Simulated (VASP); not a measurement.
# Au (Fm-3m) in VASP: relaxation of cell and atoms with PBEsol

Aim: the relaxation of cell and atoms of Au with PBEsol.

All numbers are computed with VASP 6.6.1; they aren't measurements. Logs are shortened: lines on timing, memory, paths and dates and some standing lists are left out, and cuts for length are marked.

## (1) The cell of the first run

The structure is cubic, space group Fm-3m (No. 225). The conventional cell has a = 4.078 Å, b = 4.078 Å, c = 4.078 Å, α = 90.00°, β = 90.00°, γ = 90.00°. Au (site symmetry m-3m) has 12 Au at 2.88 Å within 3.8 Å.

## (2) Relaxation of cell and atoms, PBEsol

INCAR

```
  PREC = Accurate
  ENCUT = 500
  EDIFF = 1E-7
  ISMEAR = -1
  SIGMA = 0.08
  LREAL = False
  LASPH = True
  NELM = 120
  ALGO = Normal
  ISIF = 3
  LWAVE = False
  LCHARG = False
  GGA = PS
  IBRION = 2
  NSW = 60
  EDIFFG = -0.005
  GGA_COMPAT = False
  NELMIN = 4
```

KPOINTS

```
Automatic mesh
0
Gamma
  18 18 18
```

POSCAR

```
Au
1.0
    0.0000000000      2.0388247748      2.0388247748
    2.0388247748      0.0000000000      2.0388247748
    2.0388247748      2.0388247748      0.0000000000
Au
1
Direct
    0.0000000000      0.0000000000      0.0000000000
```

Potentials or basis: VASP PAW PBE potentials, release 64 (Au).

On the command line:

```bash
$ cat potpaw_PBE.64/Au/POTCAR > POTCAR
$ mpirun -np 1 vasp_std > vasp.out
```

OUTCAR:

```text
PREC = Accurate
   ENCUT = 500
   EDIFF = 1E-7
   ISMEAR = -1
   LREAL = False
   LASPH = True
   NELM = 120
   ISIF = 3
   GGA = PS
   IBRION = 2
   NSW = 60
   EDIFFG = -0.005
   NELMIN = 4

 ion  position               nearest neighbor table
   1  0.000  0.000  0.000-

  LATTYP: Found a face centered cubic cell.
 ALAT       =     4.0776495496

  Lattice vectors:

 A1 = (   0.0000000000,   2.0388247748,   2.0388247748)
 A2 = (   2.0388247748,   0.0000000000,   2.0388247748)
 A3 = (   2.0388247748,   2.0388247748,   0.0000000000)

Analysis of symmetry for initial positions (statically):
=====================================================================
 Subroutine PRICEL returns:
 Original cell was already a primitive cell.

 Routine SETGRP: Setting up the symmetry group for a
 face centered cubic supercell.

 Subroutine GETGRP returns: Found 48 space group operations
 (whereof 48 operations were pure point group operations)
 out of a pool of 48 trial point group operations.

The static configuration has the point symmetry O_h .

Analysis of symmetry for dynamics (positions and initial velocities):
=====================================================================
 Subroutine PRICEL returns:
 Original cell was already a primitive cell.

 Routine SETGRP: Setting up the symmetry group for a
 face centered cubic supercell.

 Subroutine GETGRP returns: Found 48 space group operations
 (whereof 48 operations were pure point group operations)
 out of a pool of 48 trial point group operations.

The dynamic configuration has the point symmetry O_h .

 Subroutine INISYM returns: Found 48 space group operations
 (whereof 48 operations are pure point group operations),
 and found     1 'primitive' translations

----------------------------------------------------------------------------------------

                                     Primitive cell

  volume of cell :      16.9500

  direct lattice vectors                    reciprocal lattice vectors
     0.000000000  2.038824775  2.038824775    -0.245239319  0.245239319  0.245239319
     2.038824775  0.000000000  2.038824775     0.245239319 -0.245239319  0.245239319
     2.038824775  2.038824775  0.000000000     0.245239319  0.245239319 -0.245239319

  length of vectors
     2.883333648  2.883333648  2.883333648     0.424766961  0.424766961  0.424766961

  position of ions in fractional coordinates (direct lattice)
     0.000000000  0.000000000  0.000000000

  ion indices of the primitive-cell ions
   primitive index   ion index
                 1           1

----------------------------------------------------------------------------------------

 KPOINTS: Automatic mesh

Automatic generation of k-mesh.
 Grid dimensions read from file:
 generate k-points for:   18   18   18

 Generating k-lattice:

  Cartesian coordinates                     Fractional coordinates (reciprocal lattice)
    -0.013624407  0.013624407  0.013624407     0.055555556  0.000000000  0.000000000
     0.013624407 -0.013624407  0.013624407     0.000000000  0.055555556  0.000000000
     0.013624407  0.013624407 -0.013624407     0.000000000  0.000000000  0.055555556

  Length of vectors
     0.023598165  0.023598165  0.023598165

  Shift w.r.t. Gamma in fractional coordinates (k-lattice)
     0.000000000  0.000000000  0.000000000

 Subroutine IBZKPT returns following result:
 ===========================================

 Found    195 irreducible k-points:

 Following reciprocal coordinates:
            Coordinates               Weight
  0.000000  0.000000  0.000000      1.000000
  0.055556  0.000000  0.000000      8.000000
  0.111111  0.000000  0.000000      8.000000
  0.166667  0.000000  0.000000      8.000000
  0.222222  0.000000  0.000000      8.000000
  0.277778  0.000000  0.000000      8.000000
[... 16 lines left out ...]
 -0.277778  0.055556  0.000000     24.000000
 -0.222222  0.055556  0.000000     24.000000
 [... further k-points ...]
   k-points           NKPTS =    195   k-points in BZ     NKDIM =    195   number of bands    NBANDS=      9
   number of dos      NEDOS =    301   number of ions     NIONS =      1
   total plane-waves  NPLWV =  13824
   dimension x,y,z NGX =    24 NGY =   24 NGZ =   24
   dimension x,y,z NGXF=    48 NGYF=   48 NGZF=   48
   ions per type =               1
   NGX,Y,Z   is equivalent  to a cutoff of  13.84, 13.84, 13.84 a.u.
   NGXF,Y,Z  is equivalent  to a cutoff of  27.68, 27.68, 27.68 a.u.
 SYSTEM =  unknown system
   PREC   = accura    normal or accurate (medium, high low for compatibility)
   ISTART =      0    job   : 0-new  1-cont  2-samecut
   ICHARG =      2    charge: 1-file 2-atom 10-const
   ISPIN  =      1    spin polarized calculation?
   LNONCOLLINEAR =      F non collinear calculations
   LSORBIT =      F    spin-orbit coupling
   LASPH  =      T    aspherical Exc in radial PAW
   ENCUT  =  500.0 eV  36.75 Ry    6.06 a.u.   5.26  5.26  5.26*2*pi/ulx,y,z
   NELM   =    120;   NELMIN=  4; NELMDL= -5     # of ELM steps
   EDIFF  = 0.1E-06   stopping-criterion for ELM
   LREAL  =      F    real-space projection
   EDIFFG = -.5E-02   stopping-criterion for IOM
   NSW    =     60    number of steps for IOM
   IBRION =      2    ionic relax: 0-MD 1-quasi-New 2-CG
   NFREE  =      1    steps in history (QN), initial steepest desc. (CG)
   ISIF   =      3    stress and relaxation
   ISYM   =      2    0-nonsym 1-usesym 2-fastsym
   POTIM  = 0.5000    time-step for ionic-motion
   TEBEG  =    0.0;   TEEND  =   0.0 temperature during run
   PSTRESS=    0.0 pullay stress
   NELECT =      11.0000    total number of electrons
   NUPDOWN=      -1.0000    fix difference up-down
   EMIN   =  10.00;   EMAX   =-10.00  energy-range for DOS
   EFERMI =   0.00;   METHOD = LEGACY
   ISMEAR =    -1;   SIGMA  =   0.08  broadening in eV -4-tet -1-fermi 0-gaus
   EFERMI_NEDOS =   21; number of points for ismear=-14 and -15
   IALGO  =     38    algorithm
   IMIX   =      4    mixing-type and parameters
     AMIX     =   0.40;   BMIX     =  1.00
     AMIX_MAG =   1.60;   BMIX_MAG =  1.00
  volume/ion in A,a.u.               =      16.95       114.38
  Fermi-wavevector in a.u.,A,eV,Ry     =   1.417368  2.678436 27.333163  2.008931
  Thomas-Fermi vector in A             =   2.538605
   LORBIT       =      0    0 simple, 1 ext, 2 COOP (PROOUT), +10 PAW based schemes
   GGA     = PS    functional components
   LHFCALC =     F    Hartree Fock is set to
   AEXX    =    0.0000 exact exchange contribution
   IVDW    =     0    specifies the selected vdW correction
   LEPSILON=     F    determine dielectric tensor
   LRPA    =     F    only Hartree local field effects (RPA)
 conjugate gradient relaxation of ions
 non-spin polarized calculation
  energy-cutoff  :      500.00
  volume of cell :       16.95
 maximum number of plane-waves:       444
 NGX is ok and might be reduce to    24

--------------------------------------- Ionic step        1  -------------------------------------------

 number of electron      10.9999999 magnetization

 Free energy of the ion-electron system (eV)
  ---------------------------------------------------
  ext. energy  EPLUGINS =         0.00000000
  ---------------------------------------------------
  free energy    TOTEN  =        -3.92719984 eV

  energy without entropy =       -3.92138892  energy(sigma->0) =       -3.92429438

------------------------ aborting loop because EDIFF is reached ----------------------------------------

  FORCE on cell =-STRESS in cart. coord.  units (eV):
  Direction    XX          YY          ZZ          XY          YZ          ZX
  --------------------------------------------------------------------------------------
  -------------------------------------------------------------------------------------
  Total        0.0500204      0.0500204      0.0500204      0.0000000      0.0000000     -0.0000000
  in kB        4.7281123      4.7281123      4.7281123      0.0000000      0.0000000     -0.0000000
  external PRESSURE =       4.7281123 kB  Pullay stress =       0.0000000 kB
[... 55 lines left out ...]
  energy  without entropy=       -3.9212953780  energy(sigma->0) =       -3.92418335

--------------------------------------- Ionic step        3  -------------------------------------------

 number of electron      11.0000000 magnetization

 Free energy of the ion-electron system (eV)
  ---------------------------------------------------
  ext. energy  EPLUGINS =         0.00000000
  ---------------------------------------------------
  free energy    TOTEN  =        -3.92726524 eV

  energy without entropy =       -3.92146719  energy(sigma->0) =       -3.92436622

 E-fermi :   9.3055     XC(G=0): -12.9011

 val. band max:        9.2996960349   @ k =   0.5000   0.2778   0.1111
 cond. band min:       9.3453609879   @ k =   0.4444   0.4444   0.0000
 fundamental gap:      0.0456649530
 Fermi energy:         9.3055312892

 k-point     1 :       0.0000    0.0000    0.0000
  band No.  band energies     occupation
      1      -0.6260      2.00000
      2       4.6311      2.00000
      3       4.6311      2.00000
      4       4.6311      2.00000
      5       6.1684      2.00000
      6       6.1684      2.00000
      7      23.8206      0.00000
      8      27.8308      0.00000
      9      27.8308      0.00000
[... 265 lines left out ...]
 k-point    24 :      -0.2222    0.0556    0.0000
  band No.  band energies     occupation
      1       1.1805      2.00000
      2       4.3521      2.00000
      3       4.9385      2.00000
      4       4.9779      2.00000
      5       6.0698      2.00000
      6       6.5560      2.00000
      7      20.8894      0.00000
      8      24.9143      0.00000
      9      27.8596      0.00000

 [... further k-points ...]
[... 5 lines left out ...]
  --------------------------------------------------------------------------------------
  -------------------------------------------------------------------------------------
  Total       -0.0005197     -0.0005197     -0.0005197      0.0000000      0.0000000     -0.0000000
  in kB       -0.0489907     -0.0489907     -0.0489907      0.0000000      0.0000000     -0.0000000
  external PRESSURE =      -0.0489907 kB  Pullay stress =       0.0000000 kB
[... 16 lines left out ...]
  FREE ENERGIE OF THE ION-ELECTRON SYSTEM (eV)
  ---------------------------------------------------
  free  energy   TOTEN  =        -3.9272652422 eV

  energy  without entropy=       -3.9214671889  energy(sigma->0) =       -3.92436622

 reached required accuracy - stopping structural energy minimisation
```

It took 43 s on 1 thread of Intel Xeon (Emerald Rapids), shared host; peak memory 0.16 GiB.

Results:

```
Free energy                           : -3.9273 eV
Relaxed volume                        : 16.99 Å³/atom
Relaxed cell                          : a = 2.886 Å, b = 2.886 Å, c = 2.886 Å, α = 60.00°, β = 60.00°, γ = 60.00°
Space group after relaxing (to 0.1 Å) : Fm-3m (No. 225)
Energy gained by relaxing             : 0.1 meV/atom
Ionic steps                           : 3
Pressure after relaxing               : 0.0 GPa
Band gap on the k mesh                : zero (an odd number of electrons rules out a gap without spin polarisation)
```

Final structure:
```
CELL_PARAMETERS angstrom
0.00000 2.04062 2.04062
2.04062 0.00000 2.04062
2.04062 2.04062 0.00000
ATOMIC_POSITIONS crystal
Au 0.00000 0.00000 0.00000
```

Caveat: the PAW data sets were made with another functional, which shifts forces and pressure a little; spin-orbit coupling is left out, which moves the levels of the heavy elements.

The gap in the log of VASP goes by the Fermi energy; the results here count the filled bands.